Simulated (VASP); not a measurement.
# MgSe (F-43m) in VASP: single point with r2SCAN

Aim: the single point of MgSe with r2SCAN.

All numbers are computed with VASP 6.6.1; they aren't measurements. Logs are shortened: lines on timing, memory, paths and dates and some standing lists are left out, and cuts for length are marked.

**1. The cell of the first run**

The structure is cubic, space group F-43m (No. 216). Conventional cell: a = 5.910 Å, b = 5.910 Å, c = 5.910 Å, α = 90.00°, β = 90.00°, γ = 90.00°. Mg (site symmetry -43m) has 4 Se at 2.56 Å within 3.4 Å. Within 3.4 Å of Se (site symmetry -43m) lie 4 Mg at 2.56 Å.

**2. Single point, r2SCAN**

The input, POSCAR:

```
MgSe
1.0
    0.0000000000      2.9550000000      2.9550000000
    2.9550000000      0.0000000000      2.9550000000
    2.9550000000      2.9550000000      0.0000000000
Mg Se
1 1
Direct
    0.0000000000      0.0000000000      0.0000000000
    0.2500000000      0.2500000000      0.2500000000
```

The input, INCAR.step1:

```
ALGO     = Normal         # electronic algorithm
EDIFF    = 1E-5           # SCF threshold, eV
ENCUT    = 660            # plane-wave cutoff, eV
GGA      = PE             # functional
GGA_COMPAT= F            
ISMEAR   = 0              # smearing method
LASPH    = T              # aspherical terms in the spheres
LCHARG   = F              # write CHGCAR
LREAL    = F              # projectors in reciprocal space
LWAVE    = T              # write WAVECAR
NBANDS   = 11             # bands
NELM     = 120            # most SCF steps
PREC     = Accurate       # precision mode
SIGMA    = 0.1            # smearing width, eV
```

The input, INCAR.step2:

```
ALGO     = Normal         # electronic algorithm
EDIFF    = 1E-6           # SCF threshold, eV
ENCUT    = 660            # plane-wave cutoff, eV
GGA_COMPAT= F            
ISIF     = 2              # what is computed and relaxed
ISMEAR   = 0              # smearing method
ISTART   = 1            
LASPH    = T              # aspherical terms in the spheres
LCHARG   = T              # write CHGCAR
LELF     = T              # ELF
LMIXTAU  = T            
LREAL    = F              # projectors in reciprocal space
LVHAR    = T            
LWAVE    = F              # write WAVECAR
METAGGA  = R2SCAN         # meta-GGA
NBANDS   = 11             # bands
NELM     = 120            # most SCF steps
PREC     = Accurate       # precision mode
SIGMA    = 0.1            # smearing width, eV
```

The input, KPOINTS:

```
k-points
0
Gamma
  6 6 6
```

Potentials or basis: VASP PAW PBE potentials, release 64 (Mg, Se).

The run is started by

```sh
> cat potpaw_PBE.64/Mg/POTCAR potpaw_PBE.64/Se/POTCAR > POTCAR
> cp INCAR.step1 INCAR
> mpirun -np 1 vasp_std > vasp.out
> cp INCAR.step2 INCAR
> mpirun -np 1 vasp_std > vasp.out
```

OUTCAR:

```text
EDIFF = 1E-6
   ENCUT = 660
   ISIF = 2
   ISMEAR = 0
   ISTART = 1
   LASPH = T
   LREAL = F
   METAGGA = R2SCAN
   NELM = 120
   PREC = Accurate

 ion  position               nearest neighbor table
   1  0.000  0.000  0.000-   2 2.56   2 2.56   2 2.56   2 2.56
   2  0.250  0.250  0.250-   1 2.56   1 2.56   1 2.56   1 2.56

  LATTYP: Found a face centered cubic cell.
 ALAT       =     5.9100000000

  Lattice vectors:

 A1 = (   0.0000000000,   2.9550000000,   2.9550000000)
 A2 = (   2.9550000000,   0.0000000000,   2.9550000000)
 A3 = (   2.9550000000,   2.9550000000,   0.0000000000)

Analysis of symmetry for initial positions (statically):
=====================================================================
 Subroutine PRICEL returns:
 Original cell was already a primitive cell.

 Routine SETGRP: Setting up the symmetry group for a
 face centered cubic supercell.

 Subroutine GETGRP returns: Found 24 space group operations
 (whereof 24 operations were pure point group operations)
 out of a pool of 48 trial point group operations.

The static configuration has the point symmetry T_d .

Analysis of symmetry for dynamics (positions and initial velocities):
=====================================================================
 Subroutine PRICEL returns:
 Original cell was already a primitive cell.

 Routine SETGRP: Setting up the symmetry group for a
 face centered cubic supercell.

 Subroutine GETGRP returns: Found 24 space group operations
 (whereof 24 operations were pure point group operations)
 out of a pool of 48 trial point group operations.

The dynamic configuration has the point symmetry T_d .

 Subroutine INISYM returns: Found 24 space group operations
 (whereof 24 operations are pure point group operations),
 and found     1 'primitive' translations

----------------------------------------------------------------------------------------

                                     Primitive cell

  volume of cell :      51.6063

  direct lattice vectors                    reciprocal lattice vectors
     0.000000000  2.955000000  2.955000000    -0.169204738  0.169204738  0.169204738
     2.955000000  0.000000000  2.955000000     0.169204738 -0.169204738  0.169204738
     2.955000000  2.955000000  0.000000000     0.169204738  0.169204738 -0.169204738

  length of vectors
     4.179001077  4.179001077  4.179001077     0.293071203  0.293071203  0.293071203

  position of ions in fractional coordinates (direct lattice)
     0.000000000  0.000000000  0.000000000
     0.250000000  0.250000000  0.250000000

  ion indices of the primitive-cell ions
   primitive index   ion index
                 1           1
                 2           2

----------------------------------------------------------------------------------------

 KPOINTS: k-points

Automatic generation of k-mesh.
 Grid dimensions read from file:
 generate k-points for:    6    6    6

 Generating k-lattice:

  Cartesian coordinates                     Fractional coordinates (reciprocal lattice)
    -0.028200790  0.028200790  0.028200790     0.166666667  0.000000000  0.000000000
     0.028200790 -0.028200790  0.028200790     0.000000000  0.166666667  0.000000000
     0.028200790  0.028200790 -0.028200790     0.000000000  0.000000000  0.166666667

  Length of vectors
     0.048845200  0.048845200  0.048845200

  Shift w.r.t. Gamma in fractional coordinates (k-lattice)
     0.000000000  0.000000000  0.000000000

 Subroutine IBZKPT returns following result:
 ===========================================

 Found     16 irreducible k-points:

 Following reciprocal coordinates:
            Coordinates               Weight
  0.000000  0.000000  0.000000      1.000000
  0.166667  0.000000  0.000000      8.000000
  0.333333  0.000000  0.000000      8.000000
  0.500000  0.000000  0.000000      4.000000
  0.166667  0.166667  0.000000      6.000000
  0.333333  0.166667  0.000000     24.000000
[... 8 lines left out ...]
 -0.333333  0.333333  0.166667     24.000000
 -0.333333  0.500000  0.166667     12.000000
   k-points           NKPTS =     16   k-points in BZ     NKDIM =     16   number of bands    NBANDS=     11
   number of dos      NEDOS =    301   number of ions     NIONS =      2
   total plane-waves  NPLWV =  46656
   dimension x,y,z NGX =    36 NGY =   36 NGZ =   36
   dimension x,y,z NGXF=    72 NGYF=   72 NGZF=   72
   ions per type =               1   1
   NGX,Y,Z   is equivalent  to a cutoff of  14.32, 14.32, 14.32 a.u.
   NGXF,Y,Z  is equivalent  to a cutoff of  28.64, 28.64, 28.64 a.u.
 SYSTEM =  unknown system
   PREC   = accura    normal or accurate (medium, high low for compatibility)
   ISTART =      1    job   : 0-new  1-cont  2-samecut
   ICHARG =      0    charge: 1-file 2-atom 10-const
   ISPIN  =      1    spin polarized calculation?
   LNONCOLLINEAR =      F non collinear calculations
   LSORBIT =      F    spin-orbit coupling
   LASPH  =      T    aspherical Exc in radial PAW
   ENCUT  =  660.0 eV  48.51 Ry    6.96 a.u.   8.75  8.75  8.75*2*pi/ulx,y,z
   NELM   =    120;   NELMIN=  2; NELMDL=  0     # of ELM steps
   EDIFF  = 0.1E-05   stopping-criterion for ELM
   LREAL  =      F    real-space projection
   EDIFFG = 0.1E-04   stopping-criterion for IOM
   NSW    =      0    number of steps for IOM
   IBRION =     -1    ionic relax: 0-MD 1-quasi-New 2-CG
   NFREE  =      0    steps in history (QN), initial steepest desc. (CG)
   ISIF   =      2    stress and relaxation
   ISYM   =      2    0-nonsym 1-usesym 2-fastsym
   POTIM  = 0.5000    time-step for ionic-motion
   TEBEG  =    0.0;   TEEND  =   0.0 temperature during run
   PSTRESS=    0.0 pullay stress
   NELECT =       8.0000    total number of electrons
   NUPDOWN=      -1.0000    fix difference up-down
   EMIN   =  10.00;   EMAX   =-10.00  energy-range for DOS
   EFERMI =   0.00;   METHOD = LEGACY
   ISMEAR =     0;   SIGMA  =   0.10  broadening in eV -4-tet -1-fermi 0-gaus
   EFERMI_NEDOS =   21; number of points for ismear=-14 and -15
   IALGO  =     38    algorithm
   IMIX   =      4    mixing-type and parameters
     AMIX     =   0.40;   BMIX     =  1.00
     AMIX_MAG =   1.60;   BMIX_MAG =  1.00
  volume/ion in A,a.u.               =      25.80       174.13
  Fermi-wavevector in a.u.,A,eV,Ry     =   0.879436  1.661892 10.522839  0.773407
  Thomas-Fermi vector in A             =   1.999659
   LORBIT       =      0    0 simple, 1 ext, 2 COOP (PROOUT), +10 PAW based schemes
   METAGGA = R2SCAN    functional components
   LHFCALC =     F    Hartree Fock is set to
   AEXX    =    0.0000 exact exchange contribution
   IVDW    =     0    specifies the selected vdW correction
   LEPSILON=     F    determine dielectric tensor
   LRPA    =     F    only Hartree local field effects (RPA)
 non-spin polarized calculation
 Gauss-broadening in eV      SIGMA  =   0.10
  energy-cutoff  :      660.00
  volume of cell :       51.61
 maximum number of plane-waves:      2012
   NGX = 17   NGY = 17   NGZ = 17

 number of electron       8.0000000 magnetization

 Free energy of the ion-electron system (eV)
  ---------------------------------------------------
  ext. energy  EPLUGINS =         0.00000000
  ---------------------------------------------------
  free energy    TOTEN  =       -21.39738258 eV

  energy without entropy =      -21.39738258  energy(sigma->0) =      -21.39738258

 E-fermi :   0.9775     XC(G=0):  -8.6096

 val. band max:        0.4682502909   @ k =   0.0000   0.0000   0.0000
 cond. band min:       3.8750582812   @ k =   0.0000   0.0000   0.0000
 fundamental gap:      3.4068079903
 Fermi energy:         0.9774985186

 k-point     1 :       0.0000    0.0000    0.0000
  band No.  band energies     occupation
      1     -11.5950      2.00000
      2       0.4682      2.00000
      3       0.4682      2.00000
      4       0.4683      2.00000
      5       3.8751      0.00000
      6       8.2837      0.00000
      7       8.2837      0.00000
      8       8.2837      0.00000
      9      11.4498      0.00000
     10      11.4498      0.00000
     11      13.2267      0.00000

 k-point     2 :       0.1667    0.0000    0.0000
  band No.  band energies     occupation
      1     -11.4591      2.00000
      2      -0.6846      2.00000
      3       0.3649      2.00000
      4       0.3650      2.00000
      5       4.9289      0.00000
      6       8.1137      0.00000
      7       8.5487      0.00000
      8       8.5487      0.00000
      9      10.7483      0.00000
     10      10.7483      0.00000
     11      12.7045      0.00000

 k-point     3 :       0.3333    0.0000    0.0000
  band No.  band energies     occupation
      1     -11.1590      2.00000
      2      -2.1909      2.00000
      3       0.1783      2.00000
      4       0.1783      2.00000
      5       5.4992      0.00000
      6       8.3000      0.00000
      7       8.3000      0.00000
      8       8.9043      0.00000
      9      11.7104      0.00000
     10      11.7104      0.00000
     11      12.0942      0.00000

 k-point     4 :       0.5000    0.0000    0.0000
  band No.  band energies     occupation
      1     -10.9913      2.00000
      2      -2.8062      2.00000
      3       0.0932      2.00000
      4       0.0932      2.00000
      5       5.4369      0.00000
      6       8.0180      0.00000
      7       8.0180      0.00000
      8       9.3471      0.00000
      9      13.1035      0.00000
     10      14.0525      0.00000
     11      14.0525      0.00000

 k-point     5 :       0.1667    0.1667    0.0000
  band No.  band energies     occupation
      1     -11.4139      2.00000
      2      -0.6576      2.00000
      3       0.1297      2.00000
      4       0.1297      2.00000
      5       5.3184      0.00000
      6       7.3733      0.00000
      7       9.0968      0.00000
      8       9.0968      0.00000
      9       9.2651      0.00000
     10      11.9220      0.00000
     11      14.7507      0.00000
[... 99 lines left out ...]
 k-point    13 :       0.5000    0.5000    0.0000
  band No.  band energies     occupation
      1     -10.7931      2.00000
      2      -2.5117      2.00000
      3      -0.6755      2.00000
      4      -0.6755      2.00000
      5       4.3369      0.00000
      6       5.9993      0.00000
      7      12.2935      0.00000
      8      12.8259      0.00000
      9      12.8259      0.00000
     10      14.9074      0.00000
     11      14.9074      0.00000

 k-point    14 :       0.5000    0.3333    0.1667
  band No.  band energies     occupation
      1     -10.9540      2.00000
      2      -2.1221      2.00000
      3      -0.9569      2.00000
      4      -0.3019      2.00000
      5       6.2032      0.00000
      6       7.4957      0.00000
      7       7.9730      0.00000
      8      10.4312      0.00000
      9      11.2614      0.00000
     10      13.7945      0.00000
     11      15.1673      0.00000

 k-point    15 :      -0.3333    0.3333    0.1667
  band No.  band energies     occupation
      1     -10.8401      2.00000
      2      -2.2339      2.00000
      3      -1.3181      2.00000
      4      -0.5165      2.00000
      5       6.3088      0.00000
      6       7.4580      0.00000
      7       9.0811      0.00000
      8       9.8563      0.00000
      9      11.4804      0.00000
     10      13.5985      0.00000
     11      15.0191      0.00000

 k-point    16 :      -0.3333    0.5000    0.1667
  band No.  band energies     occupation
      1     -10.7883      2.00000
      2      -2.2083      2.00000
      3      -1.2100      2.00000
      4      -0.8959      2.00000
      5       5.5037      0.00000
      6       7.2964      0.00000
      7       9.7398      0.00000
      8      10.1726      0.00000
      9      13.0223      0.00000
     10      14.4926      0.00000
     11      14.8671      0.00000

------------------------ aborting loop because EDIFF is reached ----------------------------------------

  FORCE on cell =-STRESS in cart. coord.  units (eV):
  Direction    XX          YY          ZZ          XY          YZ          ZX
  --------------------------------------------------------------------------------------
  -------------------------------------------------------------------------------------
  Total        0.2433820      0.2433820      0.2433820      0.0000000      0.0000000     -0.0000000
  in kB        7.5560815      7.5560815      7.5560815      0.0000000      0.0000000     -0.0000000
  external PRESSURE =       7.5560815 kB  Pullay stress =       0.0000000 kB

 VOLUME and BASIS-vectors are now :
 -----------------------------------------------------------------------------
  energy-cutoff  :      660.00
  volume of cell :       51.61
      direct lattice vectors                 reciprocal lattice vectors
     0.000000000  2.955000000  2.955000000    -0.169204738  0.169204738  0.169204738
     2.955000000  0.000000000  2.955000000     0.169204738 -0.169204738  0.169204738
     2.955000000  2.955000000  0.000000000     0.169204738  0.169204738 -0.169204738

 POSITION                                       TOTAL-FORCE (eV/Angst)
 -----------------------------------------------------------------------------------
      0.00000      0.00000      0.00000        -0.000000     -0.000000     -0.000000
      1.47750      1.47750      1.47750         0.000000      0.000000      0.000000
 -----------------------------------------------------------------------------------
    total drift:                                0.000000      0.000000      0.000000

  FREE ENERGIE OF THE ION-ELECTRON SYSTEM (eV)
  ---------------------------------------------------
  free  energy   TOTEN  =       -21.3973825804 eV

  energy  without entropy=      -21.3973825804  energy(sigma->0) =      -21.39738258
```

Wall time 1.7 min (1 thread of Intel Xeon 8259CL, shared host); peak memory 0.22 GiB.

What came out:

- Free energy: -21.3974 eV
- Pressure: 0.8 GPa
- Band gap on the k mesh: 3.41 eV

Caveat: the PAW data sets were made with another functional, which shifts forces and pressure a little.
